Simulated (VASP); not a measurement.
# VN2 (I4/mcm) in VASP: single point with PBEsol

Aim: the single point of VN2 with PBEsol.

Everything below comes from runs of VASP 6.6.1. Logs are shortened: lines on timing, memory, paths and dates and some standing lists are left out, and cuts for length are marked.

### Step 1. The cell of the first run

It takes space group I4/mcm (No. 140, tetragonal). Conventional cell: a = 4.261 Å, b = 4.261 Å, c = 4.911 Å, α = 90.00°, β = 90.00°, γ = 90.00°. V (site symmetry 422) has 8 N at 2.11 Å and 2 V at 2.46 Å within 2.8 Å. N (site symmetry m2m) has 1 N at 1.38 Å within 1.8 Å.

### Step 2. Single point, PBEsol

The input, POSCAR:

```
VN2
1.0
   -2.1303226045      2.1303226045      2.4552814625
    2.1303226045     -2.1303226045      2.4552814625
    2.1303226045      2.1303226045     -2.4552814625
V N
2 4
Direct
    0.2500000000      0.2500000000      0.0000000000
    0.7500000000      0.7500000000      0.0000000000
    0.1142608421      0.6142608421      0.7285216842
    0.6142608421      0.8857391579      0.5000000000
    0.8857391579      0.3857391579      0.2714783158
    0.3857391579      0.1142608421      0.5000000000
```

The input, INCAR.step1:

```
PREC = Accurate
ENCUT = 520
EDIFF = 1E-6
ISMEAR = 0
SIGMA = 0.1
LREAL = False
LASPH = True
NELM = 60
ALGO = Normal
ISIF = 2
LWAVE = False
LCHARG = True
LMAXMIX = 4
GGA = PS
NBANDS = 32
```

The input, KPOINTS.step1:

```
regular mesh
0
Gamma
  12 12 12
```

The input, INCAR.step2:

```
PREC = Accurate
ENCUT = 520
EDIFF = 1E-6
ISMEAR = -5
SIGMA = 0.1
LREAL = False
LASPH = True
NELM = 60
ALGO = Normal
ISIF = 2
LWAVE = False
LCHARG = False
LMAXMIX = 4
GGA = PS
LORBIT = 11
NBANDS = 32
NEDOS = 2001
ICHARG = 11
```

The input, KPOINTS.step2:

```
regular mesh
0
Gamma
  18 18 18
```

Potentials or basis: VASP PAW PBE potentials, release 64 (V_sv, N).

Launch:

```sh
$ cat potpaw_PBE.64/V_sv/POTCAR potpaw_PBE.64/N/POTCAR > POTCAR
$ cp INCAR.step1 INCAR
$ cp KPOINTS.step1 KPOINTS
$ mpirun -np 1 vasp_std > vasp.out
$ cp INCAR.step2 INCAR
$ cp KPOINTS.step2 KPOINTS
$ mpirun -np 1 vasp_std > vasp.out
```

OUTCAR:

```text
PREC = Accurate
   ENCUT = 520
   EDIFF = 1E-6
   ISMEAR = -5
   LREAL = False
   LASPH = True
   NELM = 60
   ISIF = 2
   GGA = PS
   LORBIT = 11
   ICHARG = 11

 ion  position               nearest neighbor table
   1  0.250  0.250  0.000-   5 2.11   3 2.11   6 2.11   6 2.11   4 2.11   4 2.11   3 2.11   5 2.11
                             2 2.46   2 2.46
   2  0.750  0.750  0.000-   5 2.11   3 2.11   4 2.11   4 2.11   6 2.11   6 2.11   5 2.11   3 2.11
                             1 2.46   1 2.46
   3  0.114  0.614  0.729-   5 1.38   1 2.11   2 2.11   2 2.11   1 2.11
   4  0.614  0.886  0.500-   6 1.38   2 2.11   1 2.11   2 2.11   1 2.11
   5  0.886  0.386  0.271-   3 1.38   2 2.11   1 2.11   2 2.11   1 2.11
   6  0.386  0.114  0.500-   4 1.38   1 2.11   2 2.11   1 2.11   2 2.11

  LATTYP: Found a body centered tetragonal cell.
 ALAT       =     4.2606452090
 C/A-ratio  =     1.1525397408

  Lattice vectors:

 A1 = (  -2.1303226045,   2.1303226045,   2.4552814625)
 A2 = (   2.1303226045,  -2.1303226045,   2.4552814625)
 A3 = (   2.1303226045,   2.1303226045,  -2.4552814625)

Analysis of symmetry for initial positions (statically):
=====================================================================
 Subroutine PRICEL returns:
 Original cell was already a primitive cell.

 Routine SETGRP: Setting up the symmetry group for a
 body centered tetragonal supercell.

 Subroutine GETGRP returns: Found 16 space group operations
 (whereof  8 operations were pure point group operations)
 out of a pool of 16 trial point group operations.

The static configuration has the point symmetry C_4h.
 The point group associated with its full space group is D_4h.

Analysis of symmetry for dynamics (positions and initial velocities):
=====================================================================
 Subroutine PRICEL returns:
 Original cell was already a primitive cell.

 Routine SETGRP: Setting up the symmetry group for a
 body centered tetragonal supercell.

 Subroutine GETGRP returns: Found 16 space group operations
 (whereof  8 operations were pure point group operations)
 out of a pool of 16 trial point group operations.

The dynamic configuration has the point symmetry C_4h.
 The point group associated with its full space group is D_4h.

 Subroutine INISYM returns: Found 16 space group operations
 (whereof  8 operations are pure point group operations),
 and found     1 'primitive' translations

----------------------------------------------------------------------------------------

                                     Primitive cell

  volume of cell :      44.5710
[... 110 lines left out ...]
   NELECT =      46.0000    total number of electrons
   NUPDOWN=      -1.0000    fix difference up-down
   EMIN   =  10.00;   EMAX   =-10.00  energy-range for DOS
   EFERMI =   0.00;   METHOD = LEGACY
   ISMEAR =    -5;   SIGMA  =   0.10  broadening in eV -4-tet -1-fermi 0-gaus
   EFERMI_NEDOS =   21; number of points for ismear=-14 and -15
   IALGO  =     38    algorithm
   IMIX   =      4    mixing-type and parameters
     AMIX     =   0.40;   BMIX     =  1.00
     AMIX_MAG =   1.60;   BMIX_MAG =  1.00
  volume/ion in A,a.u.               =       7.43        50.13
  Fermi-wavevector in a.u.,A,eV,Ry     =   1.654411  3.126384 37.240180  2.737076
  Thomas-Fermi vector in A             =   2.742683
   LORBIT       =     11    0 simple, 1 ext, 2 COOP (PROOUT), +10 PAW based schemes
   GGA     = PS    functional components
   LHFCALC =     F    Hartree Fock is set to
   AEXX    =    0.0000 exact exchange contribution
   IVDW    =     0    specifies the selected vdW correction
   LEPSILON=     F    determine dielectric tensor
   LRPA    =     F    only Hartree local field effects (RPA)
 non-spin polarized calculation
 Fermi weights with tetrahedron method with Bloechl corrections
  energy-cutoff  :      520.00
  volume of cell :       44.57
 maximum number of plane-waves:      1218
 NGX is ok and might be reduce to    30

 number of electron      45.9999998 magnetization

 Free energy of the ion-electron system (eV)
  ---------------------------------------------------
  ext. energy  EPLUGINS =         0.00000000
  ---------------------------------------------------
  free energy    TOTEN  =       -56.98116806 eV

  energy without entropy =      -56.98116806  energy(sigma->0) =      -56.98116806

 E-fermi :  11.9086     XC(G=0): -14.0786

 val. band max:       11.9814843655   @ k =   0.2778   0.2222   0.2222
 cond. band min:      11.8589214798   @ k =   0.5000   0.5000   0.5000
 fundamental gap:     -0.1225628856
 Fermi energy:        11.9086071775

 k-point     1 :       0.0000    0.0000    0.0000
  band No.  band energies     occupation
      1     -53.4641      2.00000
      2     -53.2706      2.00000
      3     -27.7342      2.00000
      4     -27.4287      2.00000
      5     -27.4287      2.00000
      6     -27.4217      2.00000
[... 829 lines left out ...]
     31      14.8241      0.00000
     32      15.9110      0.00000

 [... further k-points ...]
[... 5 lines left out ...]
  --------------------------------------------------------------------------------------
  -------------------------------------------------------------------------------------
  Total        0.3354244      0.3354244     -0.3177789      0.0000000     -0.0000000      0.0000000
  in kB       12.0573876     12.0573876    -11.4230904      0.0000000     -0.0000000      0.0000000
  external PRESSURE =       4.2305616 kB  Pullay stress =       0.0000000 kB

 VOLUME and BASIS-vectors are now :
 -----------------------------------------------------------------------------
  energy-cutoff  :      520.00
  volume of cell :       44.57
      direct lattice vectors                 reciprocal lattice vectors
    -2.130322604  2.130322604  2.455281462     0.000000000  0.234706236  0.203642640
     2.130322604 -2.130322604  2.455281462     0.234706236  0.000000000  0.203642640
     2.130322604  2.130322604 -2.455281462     0.234706236  0.234706236  0.000000000

 POSITION                                       TOTAL-FORCE (eV/Angst)
 -----------------------------------------------------------------------------------
      0.00000      0.00000      1.22764         0.000000      0.000000      0.000000
      0.00000      0.00000      3.68292         0.000000     -0.000000      0.000000
      2.61715      0.48682      0.00000         0.047535      0.047535      0.000000
      1.64350      0.48682      2.45528        -0.047535      0.047535      0.000000
     -0.48682      1.64350      2.45528        -0.047535     -0.047535     -0.000000
      0.48682      1.64350      0.00000         0.047535     -0.047535      0.000000
 -----------------------------------------------------------------------------------
    total drift:                                0.000000     -0.000000      0.000000

  FREE ENERGIE OF THE ION-ELECTRON SYSTEM (eV)
  ---------------------------------------------------
  free  energy   TOTEN  =       -56.9811680574 eV

  energy  without entropy=      -56.9811680574  energy(sigma->0) =      -56.98116806

 total charge

# of ion       s       p       d       tot
------------------------------------------
    1        2.262   6.312   3.177  11.751
    2        2.262   6.312   3.177  11.751
    3        1.244   2.519   0.000   3.763
    4        1.244   2.519   0.000   3.763
    5        1.244   2.519   0.000   3.763
    6        1.244   2.519   0.000   3.763
--------------------------------------------------
tot          9.500  22.700   6.354  38.555
```

OUTCAR.step1:

```text
PREC = Accurate
   ENCUT = 520
   EDIFF = 1E-6
   ISMEAR = 0
   LREAL = False
[... 1082 lines left out ...]
      2.61715      0.48682      0.00000         0.060542      0.060542      0.000000
      1.64350      0.48682      2.45528        -0.060542      0.060542     -0.000000
     -0.48682      1.64350      2.45528        -0.060542     -0.060542     -0.000000
      0.48682      1.64350      0.00000         0.060542     -0.060542      0.000000
 -----------------------------------------------------------------------------------
    total drift:                                0.000000     -0.000000      0.000000

  FREE ENERGIE OF THE ION-ELECTRON SYSTEM (eV)
  ---------------------------------------------------
  free  energy   TOTEN  =       -56.9882305485 eV

  energy  without entropy=      -56.9760541973  energy(sigma->0) =      -56.98214237
```

OSZICAR.step1:

```text
N       E                     dE             d eps       ncg     rms          rms(c)
DAV:   1     0.573329576720E+03    0.57333E+03   -0.26220E+04 10464   0.164E+03
DAV:   2    -0.261351072133E+02   -0.59946E+03   -0.55804E+03 11568   0.517E+02
DAV:   3    -0.678429155225E+02   -0.41708E+02   -0.40653E+02 11720   0.143E+02
DAV:   4    -0.687509877505E+02   -0.90807E+00   -0.90368E+00 13176   0.198E+01
DAV:   5    -0.687658144035E+02   -0.14827E-01   -0.14821E-01 12016   0.235E+00    0.454E+01
DAV:   6    -0.632134529549E+02    0.55524E+01   -0.74982E+01 12512   0.763E+01    0.242E+01
DAV:   7    -0.579803386858E+02    0.52331E+01   -0.32816E+01 11384   0.620E+01    0.189E+01
DAV:   8    -0.569790767978E+02    0.10013E+01   -0.35094E+00 10824   0.182E+01    0.287E+00
DAV:   9    -0.569944516089E+02   -0.15375E-01   -0.19562E-01 12936   0.289E+00    0.998E-01
DAV:  10    -0.569887652993E+02    0.56863E-02   -0.14721E-02 10640   0.126E+00    0.338E-01
DAV:  11    -0.569882883573E+02    0.47694E-03   -0.17073E-03 13200   0.346E-01    0.134E-01
DAV:  12    -0.569882448751E+02    0.43482E-04   -0.34621E-04 11080   0.152E-01    0.438E-02
DAV:  13    -0.569882387094E+02    0.61657E-05   -0.97113E-05 10664   0.112E-01    0.375E-02
DAV:  14    -0.569882309644E+02    0.77450E-05   -0.19894E-05 10840   0.532E-02    0.672E-03
DAV:  15    -0.569882305485E+02    0.41588E-06   -0.83660E-07  5808   0.923E-03
   1 F= -.56988231E+02 E0= -.56982142E+02  d E =-.121764E-01
```

Wall time 4.5 min (1 thread of Intel Xeon 6975P-C (Granite Rapids), shared host); peak memory 0.6 GiB.

What came out:

```yaml
Valence_electrons_inside_the_program's_atomic_spheres: V 11.75; N 3.76
```

Levels at points of the mesh, in eV from the Fermi level:
```tsv
k point	band 21	band 22	band 23	band 24	band 25	band 26
(0.00, 0.00, 0.00)	-2.80	-2.71	-2.71	0.80	0.96	0.96
(0.50, 0.00, 0.00)	-3.31	-3.31	0.17	0.17	0.78	0.78
(0.50, 0.50, 0.00)	-2.92	-2.75	-1.41	0.02	0.84	1.16
(0.50, 0.50, 0.50)	-2.19	-0.28	-0.20	-0.17	-0.05	0.03
```

Caveat: the PAW data sets were made with another functional, which shifts forces and pressure a little; the run has no spin polarisation.
